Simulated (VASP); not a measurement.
Runs of VASP 6.6.1 on Al3Cu. The typed cell holds 4 atoms: a = 3.869 Å, b = 3.927 Å, c = 3.934 Å, α = 91.31°, β = 90.25°, γ = 90.65°. 

| k mesh | gap on the mesh (eV) | pressure (GPa) | largest force (eV/Å) |
| --- | --- | --- | --- |
| 1 × 1 × 1 | - | -2.3 | 1.20 |
| 4 × 4 × 4 | none | (a) | 1.27 |
| 8 × 8 × 8 | none | 0.4 | 1.34 |
| 2 × 2 × 2 | none | (b) | 0.59 |
| 6 × 6 × 6 | none | 0.3 | 1.34 |

Alike in all rows: task single point; level PBEsol; potentials or basis VASP PAW PBE potentials, release 64 (Al, Cu); no spin polarisation; cell as given; cutoff (eV) 520; smearing gaussian 0.1 eV.

**Question.** Fill in the values left out.

**Answer.** (a) 0.0; (b) 1.2.

Caveats: some runs use coarse meshes; the PAW data sets were made with another functional, which shifts forces and pressure a little.

A gap of «none» marks levels without a gap at the run's occupations.

Run times: 5 timed runs behind this (PBEsol single point; inputs of 4 atoms) needed 7.9 s to 8.4 min of wall time each (median 80 s), on one MPI rank of Intel Xeon 8259CL. The hosts were shared with other jobs, which can slow a run.
